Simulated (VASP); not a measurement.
# HgTe (Cmcm) in VASP: single point with PBEsol

Aim: the single point of HgTe with PBEsol.

Program: VASP 6.6.1. These are calculated values, not measurements. Logs are shortened: lines on timing, memory, paths and dates and some standing lists are left out, and cuts for length are marked.

### Step 1. The cell of the first run

Symmetry: Cmcm, No. 63, orthorhombic system. The conventional cell has a = 5.999 Å, b = 6.000 Å, c = 6.009 Å, α = 90.00°, β = 90.00°, γ = 90.00°. Within 3.8 Å of Hg (site symmetry m2m) lie 6 Te at 2.91 to 3.09 Å and 2 Hg at 3.78 Å. Te (site symmetry m2m) has 6 Hg at 2.91 to 3.09 Å and 2 Te at 3.90 Å within 3.9 Å.

### Step 2. Single point, PBEsol (atoms displaced along a vibrational mode)

Input file INCAR:

```
SYSTEM = HgTe
PREC     = Accurate       ! precision mode
ENCUT    = 520            ! plane-wave cutoff, eV
EDIFF    = 1E-6           ! SCF threshold, eV
ISMEAR   = 0              ! smearing method
SIGMA    = 0.15           ! smearing width, eV
LREAL    = .FALSE.        ! projectors in reciprocal space
LASPH    = .TRUE.         ! aspherical terms in the spheres
NELM     = 80             ! most SCF steps
ALGO     = Normal         ! electronic algorithm
ISIF     = 2              ! what is computed and relaxed
LWAVE    = .FALSE.        ! write WAVECAR
LCHARG   = .FALSE.        ! write CHGCAR
GGA      = PS             ! functional
NBANDS   = 26             ! bands
```

Input file KPOINTS:

```
regular mesh
0
G
  12 12 8
  0 0 0
```

Input file POSCAR:

```
HgTe
1.0
    2.9995453784     -3.0001352822      0.0000000000
    2.9995453784      3.0001352822      0.0000000000
    0.0000000000      0.0000000000      6.0086701413
Hg Te
2 2
Direct
    0.1914875319      0.8085124681      0.7500000000
    0.8085124681      0.1914875319      0.2500000000
    0.7066904380      0.2933095620      0.7500000000
    0.2933095620      0.7066904380      0.2500000000
```

Potentials or basis: VASP PAW PBE potentials, release 64 (Hg, Te).

Command:

```sh
> cat potpaw_PBE.64/Hg/POTCAR potpaw_PBE.64/Te/POTCAR > POTCAR
> mpirun -np 1 vasp_std > vasp.out
```

OUTCAR:

```text
SYSTEM = HgTe
   PREC = Accurate
   ENCUT = 520
   EDIFF = 1E-6
   ISMEAR = 0
   LREAL = .FALSE.
   LASPH = .TRUE.
   NELM = 80
   ISIF = 2
   GGA = PS

 ion  position               nearest neighbor table
   1  0.191  0.809  0.750-   3 2.91   3 3.00   3 3.00   4 3.07   4 3.07   3 3.09   2 3.78   2 3.78

   2  0.809  0.191  0.250-   4 2.91   4 3.00   4 3.00   3 3.07   3 3.07   4 3.09   1 3.78   1 3.78

   3  0.707  0.293  0.750-   1 2.91   1 3.00   1 3.00   2 3.07   2 3.07   1 3.09
   4  0.293  0.707  0.250-   2 2.91   2 3.00   2 3.00   1 3.07   1 3.07   2 3.09

  LATTYP: Found a base centered orthorhombic cell.
 ALAT       =     5.9990907568
 B/A-ratio  =     1.0001966644
 C/A-ratio  =     1.0015968061

  Lattice vectors:

 A1 = (   2.9995453784,  -3.0001352822,   0.0000000000)
 A2 = (   2.9995453784,   3.0001352822,   0.0000000000)
 A3 = (   0.0000000000,   0.0000000000,   6.0086701413)

Analysis of symmetry for initial positions (statically):
=====================================================================
 Subroutine PRICEL returns:
 Original cell was already a primitive cell.

 Routine SETGRP: Setting up the symmetry group for a
 base centered orthorhombic supercell.

 Subroutine GETGRP returns: Found  8 space group operations
 (whereof  4 operations were pure point group operations)
 out of a pool of  8 trial point group operations.

The static configuration has the point symmetry C_2h.
 The point group associated with its full space group is D_2h.

Analysis of symmetry for dynamics (positions and initial velocities):
=====================================================================
 Subroutine PRICEL returns:
 Original cell was already a primitive cell.

 Routine SETGRP: Setting up the symmetry group for a
 base centered orthorhombic supercell.

 Subroutine GETGRP returns: Found  8 space group operations
 (whereof  4 operations were pure point group operations)
 out of a pool of  8 trial point group operations.

The dynamic configuration has the point symmetry C_2h.
 The point group associated with its full space group is D_2h.

 Subroutine INISYM returns: Found  8 space group operations
 (whereof  4 operations are pure point group operations),
 and found     1 'primitive' translations

----------------------------------------------------------------------------------------

                                     Primitive cell

  volume of cell :     108.1445

  direct lattice vectors                    reciprocal lattice vectors
     2.999545378 -3.000135282  0.000000000     0.166691927 -0.166659151  0.000000000
     2.999545378  3.000135282  0.000000000     0.166691927  0.166659151  0.000000000
     0.000000000  0.000000000  6.008670141     0.000000000  0.000000000  0.166426177

[... 92 lines left out ...]
   NFREE  =      0    steps in history (QN), initial steepest desc. (CG)
   ISIF   =      2    stress and relaxation
   ISYM   =      2    0-nonsym 1-usesym 2-fastsym
   POTIM  = 0.5000    time-step for ionic-motion
   TEBEG  =    0.0;   TEEND  =   0.0 temperature during run
   PSTRESS=    0.0 pullay stress
   NELECT =      36.0000    total number of electrons
   NUPDOWN=      -1.0000    fix difference up-down
   EMIN   =  10.00;   EMAX   =-10.00  energy-range for DOS
   EFERMI =   0.00;   METHOD = LEGACY
   ISMEAR =     0;   SIGMA  =   0.15  broadening in eV -4-tet -1-fermi 0-gaus
   EFERMI_NEDOS =   21; number of points for ismear=-14 and -15
   IALGO  =     38    algorithm
   IMIX   =      4    mixing-type and parameters
     AMIX     =   0.40;   BMIX     =  1.00
     AMIX_MAG =   1.60;   BMIX_MAG =  1.00
  volume/ion in A,a.u.               =      27.04       182.45
  Fermi-wavevector in a.u.,A,eV,Ry     =   1.134595  2.144073 17.514853  1.287305
  Thomas-Fermi vector in A             =   2.271299
   LORBIT       =      0    0 simple, 1 ext, 2 COOP (PROOUT), +10 PAW based schemes
   GGA     = PS    functional components
   LHFCALC =     F    Hartree Fock is set to
   AEXX    =    0.0000 exact exchange contribution
   IVDW    =     0    specifies the selected vdW correction
   LEPSILON=     F    determine dielectric tensor
   LRPA    =     F    only Hartree local field effects (RPA)
 non-spin polarized calculation
 Gauss-broadening in eV      SIGMA  =   0.15
  energy-cutoff  :      520.00
  volume of cell :      108.14
 maximum number of plane-waves:      2950
   NGX = 15   NGY = 15   NGZ = 23

 number of electron      36.0000001 magnetization

 Free energy of the ion-electron system (eV)
  ---------------------------------------------------
  ext. energy  EPLUGINS =         0.00000000
  ---------------------------------------------------
  free energy    TOTEN  =        -8.32646596 eV

  energy without entropy =       -8.29693686  energy(sigma->0) =       -8.31170141

 E-fermi :   4.7722     XC(G=0): -10.2875

 val. band max:        4.7716522944   @ k =   0.3333  -0.0000   0.2500
 cond. band min:       4.7756945247   @ k =   0.2500   0.2500   0.5000
 fundamental gap:      0.0040422303
 Fermi energy:         4.7722117796

 k-point     1 :       0.0000    0.0000    0.0000
  band No.  band energies     occupation
      1      -7.6185      2.00000
      2      -6.4088      2.00000
      3      -2.1508      2.00000
      4      -2.0819      2.00000
      5      -2.0421      2.00000
      6      -2.0380      2.00000
[... 685 lines left out ...]
     25      11.6731      0.00000
     26      12.2430      0.00000

 [... further k-points ...]

------------------------ aborting loop because EDIFF is reached ----------------------------------------

  FORCE on cell =-STRESS in cart. coord.  units (eV):
  Direction    XX          YY          ZZ          XY          YZ          ZX
  --------------------------------------------------------------------------------------
  -------------------------------------------------------------------------------------
  Total       -0.0989768      0.7078655     -0.4277415      0.0000000      0.0000000      0.0000000
  in kB       -1.4663554     10.4871303     -6.3370527      0.0000000      0.0000000      0.0000000
  external PRESSURE =       0.8945741 kB  Pullay stress =       0.0000000 kB

 VOLUME and BASIS-vectors are now :
 -----------------------------------------------------------------------------
  energy-cutoff  :      520.00
  volume of cell :      108.14
      direct lattice vectors                 reciprocal lattice vectors
     2.999545378 -3.000135282  0.000000000     0.166691927 -0.166659151  0.000000000
     2.999545378  3.000135282  0.000000000     0.166691927  0.166659151  0.000000000
     0.000000000  0.000000000  6.008670141     0.000000000  0.000000000  0.166426177

 POSITION                                       TOTAL-FORCE (eV/Angst)
 -----------------------------------------------------------------------------------
      2.99955      1.85116      4.50650         0.000000     -0.206861      0.000000
      2.99955     -1.85116      1.50217         0.000000      0.206861      0.000000
      2.99955     -1.24020      4.50650         0.000000     -0.059086      0.000000
      2.99955      1.24020      1.50217         0.000000      0.059086     -0.000000
 -----------------------------------------------------------------------------------
    total drift:                               -0.000000     -0.000000      0.000000

  FREE ENERGIE OF THE ION-ELECTRON SYSTEM (eV)
  ---------------------------------------------------
  free  energy   TOTEN  =        -8.3264659633 eV

  energy  without entropy=       -8.2969368637  energy(sigma->0) =       -8.31170141
```

OSZICAR:

```text
N       E                     dE             d eps       ncg     rms          rms(c)
DAV:   1     0.233320332533E+03    0.23332E+03   -0.16225E+04 11180   0.124E+03
DAV:   2     0.240426999130E+01   -0.23092E+03   -0.22149E+03 11926   0.289E+02
DAV:   3    -0.864028587517E+01   -0.11045E+02   -0.10905E+02 13574   0.630E+01
DAV:   4    -0.876536632308E+01   -0.12508E+00   -0.12484E+00 13226   0.585E+00
DAV:   5    -0.876733994521E+01   -0.19736E-02   -0.19736E-02 13196   0.722E-01    0.115E+01
DAV:   6    -0.833681520123E+01    0.43052E+00   -0.10609E+00 12122   0.109E+01    0.882E+00
DAV:   7    -0.833113896094E+01    0.56762E-02   -0.24598E-01 12340   0.265E+00    0.261E+00
DAV:   8    -0.832680433313E+01    0.43346E-02   -0.28871E-02 11766   0.162E+00    0.639E-01
DAV:   9    -0.832647784016E+01    0.32649E-03   -0.31875E-03 12490   0.523E-01    0.854E-02
DAV:  10    -0.832646157098E+01    0.16269E-04   -0.19421E-04 12224   0.145E-01    0.361E-02
DAV:  11    -0.832647173565E+01   -0.10165E-04   -0.69450E-05 12316   0.703E-02    0.405E-02
DAV:  12    -0.832646660144E+01    0.51342E-05   -0.38779E-05 11776   0.641E-02    0.786E-03
DAV:  13    -0.832646596334E+01    0.63810E-06   -0.29076E-06  9942   0.149E-02
   1 F= -.83264660E+01 E0= -.83117014E+01  d E =-.295291E-01
```

stdout:

```text
POSCAR found type information on POSCAR HgTe
 POSCAR found :  2 types and       4 ions
 scaLAPACK will be used
 -----------------------------------------------------------------------------
|                                                                             |
|                                                                             |
|     You enforced a specific xc type in the INCAR file but a different       |
|     I HOPE YOU KNOW WHAT YOU ARE DOING!                                     |
|                                                                             |
 -----------------------------------------------------------------------------

 LDA part: xc-table for (Slater+PW92), standard interpolation
 POSCAR, INCAR and KPOINTS ok, starting setup
 FFT: planning ... GRIDC
 FFT: planning ... GRID_SOFT
 FFT: planning ... GRID
 WAVECAR not read
 entering main loop
```

It took 6.4 min on 1 thread of Intel Xeon Platinum 8488C (Sapphire Rapids), shared host; peak memory 0.61 GiB.

What came out:

```yaml
Free_energy: -8.3265 eV
Pressure: 0.1 GPa
Largest_force: 0.207 eV/Å
Band_gap_on_the_k_mesh: zero (bands 18 and 19 overlap by 2.63 eV)
```

Forces on the atoms (eV/Å):
```
Hg   0.000 -0.207  0.000
Hg   0.000  0.207  0.000
Te   0.000 -0.059  0.000
Te   0.000  0.059  0.000
```

Stress tensor (GPa, compression positive):
```
-0.15  0.00  0.00
 0.00  1.05  0.00
 0.00  0.00 -0.63
```

Levels at points of the mesh, in eV from the Fermi level:
| k point | band 16 | band 17 | band 18 | band 19 | band 20 | band 21 |
| --- | --- | --- | --- | --- | --- | --- |
| (0.00, 0.00, 0.00) | -2.27 | -0.93 | -0.73 | -0.68 | -0.33 | 4.77 |
| (0.50, 0.00, 0.00) | -2.38 | 0.03 | 0.22 | 2.10 | 2.35 | 3.95 |
| (0.50, 0.50, 0.00) | -2.65 | -2.48 | -2.41 | -2.30 | -1.94 | 3.90 |
| (0.00, 0.00, 0.50) | -1.75 | -1.59 | -1.59 | 0.74 | 0.74 | 5.40 |
| (0.50, 0.00, 0.50) | 0.05 | 0.26 | 0.26 | 2.57 | 2.57 | 3.53 |
| (0.50, 0.50, 0.50) | -3.76 | -3.55 | -3.55 | 1.58 | 1.58 | 4.82 |

Caveat: the cell differs from its parent crystal (atoms displaced along a vibrational mode); the PAW data sets were made with another functional, which shifts forces and pressure a little; spin-orbit coupling is left out, which moves the levels of the heavy elements.
